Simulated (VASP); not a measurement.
# Ni (P6_3/mmc) in VASP: notebook

The runs below take Ni through single point, relaxation of cell and atoms, with LDA.

Program: VASP 6.6.1. These are calculated values, not measurements. Logs are shortened: lines on timing, memory, paths and dates and some standing lists are left out, and cuts for length are marked.

**1. The cell of the first run**

The structure is hexagonal, space group P6_3/mmc (No. 194). Conventional cell: a = 2.418 Å, b = 2.418 Å, c = 7.929 Å, α = 90.00°, β = 90.00°, γ = 120.00°. Ni (site symmetry -3m) has 12 Ni at 2.42 Å within 3.2 Å. Within 3.2 Å of Ni (site symmetry -6m2) lie 12 Ni at 2.42 Å.

This isn't the form of Ni at room conditions, which is fcc.

**2. Single point, LDA, collinear spin, ferromagnetic start**

The input, INCAR:

```
SYSTEM = Ni
PREC     = Accurate       ! precision mode
ENCUT    = 520            ! plane-wave cutoff, eV
EDIFF    = 1E-6           ! SCF threshold, eV
ISMEAR   = -1             ! smearing method
SIGMA    = 0.05           ! smearing width, eV
LREAL    = .False.        ! projectors in reciprocal space
LASPH    = .True.         ! aspherical terms in the spheres
NELM     = 150            ! most SCF steps
ALGO     = Normal         ! electronic algorithm
ISIF     = 2              ! what is computed and relaxed
LWAVE    = .False.        ! write WAVECAR
LCHARG   = .False.        ! write CHGCAR
ISPIN    = 2              ! spin polarisation
MAGMOM   = -0.579 -0.579 -0.595 -0.595 ! initial moments
LORBIT   = 11             ! projections on sites
LMAXMIX  = 4              ! l up to which the mixer works
GGA      = CA             ! functional
NBANDS   = 32             ! bands
```

The input, KPOINTS:

```
regular mesh
0
Gamma
  20 20 6
  0 0 0
```

The input, POSCAR:

```
Ni
1.0
    2.4182791200      0.0000000000      0.0000000000
   -1.2091395600      2.0942911514      0.0000000000
    0.0000000000      0.0000000000      7.9286053812
Ni
4
Direct
    0.0000000000      0.0000000000      1.0000000000
    0.0000000000      0.0000000000      0.5000000000
    0.3333333333      0.6666666667      0.2500000000
    0.6666666667      0.3333333333      0.7500000000
```

Potentials or basis: VASP PAW LDA potentials, release 64 (Ni).

Run with:

```
$ cat potpaw_LDA.64/Ni/POTCAR > POTCAR
$ mpirun -np 1 vasp_std > vasp.out
```

OUTCAR:

```text
SYSTEM = Ni
   PREC = Accurate
   ENCUT = 520
   EDIFF = 1E-6
   ISMEAR = -1
   LREAL = .False.
   LASPH = .True.
   NELM = 150
   ISIF = 2
   ISPIN = 2
   LORBIT = 11
   GGA = CA

 ion  position               nearest neighbor table
   1  0.000  0.000  0.000-   3 2.42   4 2.42   4 2.42   3 2.42   4 2.42   3 2.42
   2  0.000  0.000  0.500-   3 2.42   4 2.42   4 2.42   3 2.42   4 2.42   3 2.42
   3  0.333  0.667  0.250-   1 2.42   2 2.42   1 2.42   2 2.42   1 2.42   2 2.42
   4  0.667  0.333  0.750-   1 2.42   2 2.42   1 2.42   2 2.42   1 2.42   2 2.42

  LATTYP: Found a hexagonal cell.
 ALAT       =     2.4182791200
 C/A-ratio  =     3.2786146626

  Lattice vectors:

 A1 = (   2.4182791200,   0.0000000000,   0.0000000000)
 A2 = (  -1.2091395600,   2.0942911514,   0.0000000000)
 A3 = (   0.0000000000,   0.0000000000,   7.9286053812)

Analysis of symmetry for initial positions (statically):
=====================================================================
 Subroutine PRICEL returns:
 Original cell was already a primitive cell.

 Routine SETGRP: Setting up the symmetry group for a
 hexagonal supercell.

 Subroutine GETGRP returns: Found 24 space group operations
 (whereof 12 operations were pure point group operations)
 out of a pool of 24 trial point group operations.

The static configuration has the point symmetry D_3d.
 The point group associated with its full space group is D_6h.

Analysis of symmetry for dynamics (positions and initial velocities):
=====================================================================
 Subroutine PRICEL returns:
 Original cell was already a primitive cell.

 Routine SETGRP: Setting up the symmetry group for a
 hexagonal supercell.

 Subroutine GETGRP returns: Found 24 space group operations
 (whereof 12 operations were pure point group operations)
 out of a pool of 24 trial point group operations.

The dynamic configuration has the point symmetry D_3d.
 The point group associated with its full space group is D_6h.

Analysis of structural, dynamic, and magnetic symmetry:
=====================================================================
 Subroutine PRICEL returns:
 Original cell was already a primitive cell.

 Routine SETGRP: Setting up the symmetry group for a
 hexagonal supercell.

 Subroutine GETGRP returns: Found 24 space group operations
 (whereof 12 operations were pure point group operations)
 out of a pool of 24 trial point group operations.

The overall configuration has the point symmetry D_3d.
 The point group associated with its full space group is D_6h.

 Subroutine INISYM returns: Found 24 space group operations
 (whereof 12 operations are pure point group operations),
 and found     1 'primitive' translations

----------------------------------------------------------------------------------------

                                     Primitive cell

  volume of cell :      40.1551

  direct lattice vectors                    reciprocal lattice vectors
     2.418279120  0.000000000  0.000000000     0.413517196  0.238744264  0.000000000
    -1.209139560  2.094291151  0.000000000     0.000000000  0.477488528  0.000000000
     0.000000000  0.000000000  7.928605381     0.000000000  0.000000000  0.126125586

  length of vectors
     2.418279120  2.418279120  7.928605381     0.477488528  0.477488528  0.126125586

  position of ions in fractional coordinates (direct lattice)
     0.000000000  0.000000000  0.000000000
     0.000000000  0.000000000  0.500000000
     0.333333333  0.666666667  0.250000000
     0.666666667  0.333333333  0.750000000

  ion indices of the primitive-cell ions
   primitive index   ion index
                 1           1
                 2           2
                 3           3
                 4           4

----------------------------------------------------------------------------------------

 KPOINTS: regular mesh

Automatic generation of k-mesh.
 Grid dimensions read from file:
 generate k-points for:   20   20    6

 Generating k-lattice:

  Cartesian coordinates                     Fractional coordinates (reciprocal lattice)
     0.020675860  0.011937213  0.000000000     0.050000000  0.000000000  0.000000000
     0.000000000  0.023874426  0.000000000     0.000000000  0.050000000  0.000000000
     0.000000000  0.000000000  0.021020931     0.000000000  0.000000000  0.166666667

  Length of vectors
     0.023874426  0.023874426  0.021020931

  Shift w.r.t. Gamma in fractional coordinates (k-lattice)
     0.000000000  0.000000000  0.000000000

 Subroutine IBZKPT returns following result:
 ===========================================

 Found    176 irreducible k-points:

 Following reciprocal coordinates:
            Coordinates               Weight
  0.000000  0.000000  0.000000      1.000000
  0.050000 -0.000000  0.000000      6.000000
  0.100000  0.000000  0.000000      6.000000
  0.150000 -0.000000  0.000000      6.000000
  0.200000  0.000000  0.000000      6.000000
  0.250000 -0.000000  0.000000      6.000000
[... 16 lines left out ...]
  0.200000  0.100000  0.000000     12.000000
  0.250000  0.100000  0.000000     12.000000
 [... further k-points ...]
   k-points           NKPTS =    176   k-points in BZ     NKDIM =    176   number of bands    NBANDS=     32
   number of dos      NEDOS =    301   number of ions     NIONS =      4
   total plane-waves  NPLWV =  19440
   dimension x,y,z NGX =    18 NGY =   18 NGZ =   60
   dimension x,y,z NGXF=    36 NGYF=   36 NGZF=  120
   ions per type =               4
   NGX,Y,Z   is equivalent  to a cutoff of  12.37, 12.37, 12.58 a.u.
   NGXF,Y,Z  is equivalent  to a cutoff of  24.75, 24.75, 25.16 a.u.
 SYSTEM =  Ni
   PREC   = accura    normal or accurate (medium, high low for compatibility)
   ISTART =      0    job   : 0-new  1-cont  2-samecut
   ICHARG =      2    charge: 1-file 2-atom 10-const
   ISPIN  =      2    spin polarized calculation?
   LNONCOLLINEAR =      F non collinear calculations
   LSORBIT =      F    spin-orbit coupling
   LASPH  =      T    aspherical Exc in radial PAW
   ENCUT  =  520.0 eV  38.22 Ry    6.18 a.u.   4.50  4.50 14.74*2*pi/ulx,y,z
   NELM   =    150;   NELMIN=  2; NELMDL= -5     # of ELM steps
   EDIFF  = 0.1E-05   stopping-criterion for ELM
   LREAL  =      F    real-space projection
   EDIFFG = 0.1E-04   stopping-criterion for IOM
   NSW    =      0    number of steps for IOM
   IBRION =     -1    ionic relax: 0-MD 1-quasi-New 2-CG
   NFREE  =      0    steps in history (QN), initial steepest desc. (CG)
   ISIF   =      2    stress and relaxation
   ISYM   =      2    0-nonsym 1-usesym 2-fastsym
   POTIM  = 0.5000    time-step for ionic-motion
   TEBEG  =    0.0;   TEEND  =   0.0 temperature during run
   PSTRESS=    0.0 pullay stress
   NELECT =      40.0000    total number of electrons
   NUPDOWN=      -1.0000    fix difference up-down
   EMIN   =  10.00;   EMAX   =-10.00  energy-range for DOS
   EFERMI =   0.00;   METHOD = LEGACY
   ISMEAR =    -1;   SIGMA  =   0.05  broadening in eV -4-tet -1-fermi 0-gaus
   EFERMI_NEDOS =   21; number of points for ismear=-14 and -15
   IALGO  =     38    algorithm
   IMIX   =      4    mixing-type and parameters
     AMIX     =   0.40;   BMIX     =  1.00
     AMIX_MAG =   1.60;   BMIX_MAG =  1.00
  volume/ion in A,a.u.               =      10.04        67.74
  Fermi-wavevector in a.u.,A,eV,Ry     =   1.634989  3.089680 36.370928  2.673188
  Thomas-Fermi vector in A             =   2.726536
   LORBIT       =     11    0 simple, 1 ext, 2 COOP (PROOUT), +10 PAW based schemes
   GGA     = CA    functional components
   LHFCALC =     F    Hartree Fock is set to
   AEXX    =    0.0000 exact exchange contribution
   IVDW    =     0    specifies the selected vdW correction
   LEPSILON=     F    determine dielectric tensor
   LRPA    =     F    only Hartree local field effects (RPA)
 spin polarized calculation
  energy-cutoff  :      520.00
  volume of cell :       40.16
 maximum number of plane-waves:      1110
 NGX is ok and might be reduce to    18

 number of electron      39.9999945 magnetization      -2.3157869

 Free energy of the ion-electron system (eV)
  ---------------------------------------------------
  ext. energy  EPLUGINS =         0.00000000
  ---------------------------------------------------
  free energy    TOTEN  =       -26.29953586 eV

  energy without entropy =      -26.24070296  energy(sigma->0) =      -26.27011941

 E-fermi :  10.2313     XC(G=0): -14.0951

 val. band max:       10.2303458500   @ k =   0.3000   0.0500   0.3333
 cond. band min:      10.2328196358   @ k =   0.2000   0.1000   0.5000
 fundamental gap:      0.0024737857
 Fermi energy:        10.2313370034

 spin component 1

 k-point     1 :       0.0000    0.0000    0.0000
  band No.  band energies     occupation
      1       0.7129      1.00000
      2       3.0727      1.00000
      3       3.0747      1.00000
      4       5.3368      1.00000
      5       7.7999      1.00000
      6       7.8197      1.00000
[... 24 lines left out ...]
     31      36.2690      0.00000
     32      36.2690      0.00000

 k-point     2 :       0.0500   -0.0000    0.0000
  band No.  band energies     occupation
      1       0.8058      1.00000
      2       3.1543      1.00000
      3       3.1563      1.00000
      4       5.3997      1.00000
      5       7.7469      1.00000
      6       7.7934      1.00000
[... 24 lines left out ...]
     31      35.0204      0.00000
     32      35.4090      0.00000
[... 733 lines left out ...]
     31      27.4606      0.00000
     32      28.9324      0.00000

 k-point    24 :       0.2500    0.1000    0.0000
  band No.  band energies     occupation
      1       3.9088      1.00000
      2       5.3100      1.00000
      3       5.3197      1.00000
      4       6.5498      1.00000
      5       6.8332      1.00000
      6       7.1903      1.00000
[... 24 lines left out ...]
     31      27.8442      0.00000
     32      28.1580      0.00000

 [... further k-points ...]

 spin component 2

 k-point     1 :       0.0000    0.0000    0.0000
  band No.  band energies     occupation
      1       0.6678      1.00000
      2       3.0026      1.00000
      3       3.0077      1.00000
      4       4.9785      1.00000
      5       7.2789      1.00000
      6       7.3285      1.00000
[... 24 lines left out ...]
     31      36.1417      0.00000
     32      36.1417      0.00000

 k-point     2 :       0.0500   -0.0000    0.0000
  band No.  band energies     occupation
      1       0.7606      1.00000
      2       3.0838      1.00000
      3       3.0888      1.00000
      4       5.0389      1.00000
      5       7.2221      1.00000
      6       7.2998      1.00000
[... 24 lines left out ...]
     31      34.8885      0.00000
     32      35.3554      0.00000
[... 733 lines left out ...]
     31      27.3085      0.00000
     32      28.7893      0.00000

 k-point    24 :       0.2500    0.1000    0.0000
  band No.  band energies     occupation
      1       3.8240      1.00000
      2       5.1090      1.00000
      3       5.1171      1.00000
      4       6.0887      1.00000
      5       6.4703      1.00000
      6       6.6991      1.00000
[... 24 lines left out ...]
     31      27.7104      0.00000
     32      28.0109      0.00000

 [... further k-points ...]

------------------------ aborting loop because EDIFF is reached ----------------------------------------

  FORCE on cell =-STRESS in cart. coord.  units (eV):
  Direction    XX          YY          ZZ          XY          YZ          ZX
  --------------------------------------------------------------------------------------
  -------------------------------------------------------------------------------------
  Total        0.0242203      0.0242203     -0.0469924      0.0000000      0.0000000     -0.0000000
  in kB        0.9663851      0.9663851     -1.8749857      0.0000000      0.0000000     -0.0000000
  external PRESSURE =       0.0192615 kB  Pullay stress =       0.0000000 kB

 VOLUME and BASIS-vectors are now :
 -----------------------------------------------------------------------------
  energy-cutoff  :      520.00
  volume of cell :       40.16
      direct lattice vectors                 reciprocal lattice vectors
     2.418279120  0.000000000  0.000000000     0.413517196  0.238744264  0.000000000
    -1.209139560  2.094291151  0.000000000     0.000000000  0.477488528  0.000000000
     0.000000000  0.000000000  7.928605381     0.000000000  0.000000000  0.126125586

 POSITION                                       TOTAL-FORCE (eV/Angst)
 -----------------------------------------------------------------------------------
      0.00000      0.00000      0.00000         0.000000      0.000000     -0.000000
      0.00000      0.00000      3.96430         0.000000      0.000000     -0.000000
     -0.00000      1.39619      1.98215        -0.000000      0.000000      0.000000
      1.20914      0.69810      5.94645         0.000000     -0.000000      0.000000
 -----------------------------------------------------------------------------------
    total drift:                                0.000000     -0.000000      0.000000

  FREE ENERGIE OF THE ION-ELECTRON SYSTEM (eV)
  ---------------------------------------------------
  free  energy   TOTEN  =       -26.2995358586 eV

  energy  without entropy=      -26.2407029580  energy(sigma->0) =      -26.27011941

 total charge

# of ion       s       p       d       tot
------------------------------------------
    1        0.534   0.570   8.371   9.475
    2        0.534   0.570   8.371   9.475
    3        0.534   0.572   8.369   9.475
    4        0.534   0.572   8.369   9.475
--------------------------------------------------
tot          2.137   2.283  33.478  37.899

 magnetization (x)

# of ion       s       p       d       tot
------------------------------------------
    1        0.005   0.019  -0.596  -0.572
    2        0.005   0.019  -0.596  -0.572
    3        0.005   0.019  -0.609  -0.585
    4        0.005   0.019  -0.609  -0.585
--------------------------------------------------
tot          0.018   0.076  -2.410  -2.315
```

Run time: 6.3 min. Hardware: 1 thread of Intel Xeon 8259CL, shared host; peak memory 0.37 GiB.

Results:

```yaml
Free_energy: -26.2995 eV
Pressure: 0.0 GPa
Net_moment: -2.32 μB per cell
Site_moments: Ni -0.57, -0.58 (each value once) μB
Valence_electrons_inside_the_program's_atomic_spheres: Ni 9.47
```

Stress tensor (GPa, compression positive):
```
 0.10  0.00  0.00
 0.00  0.10  0.00
 0.00  0.00 -0.19
```

(Continued in part 2 of 2.)
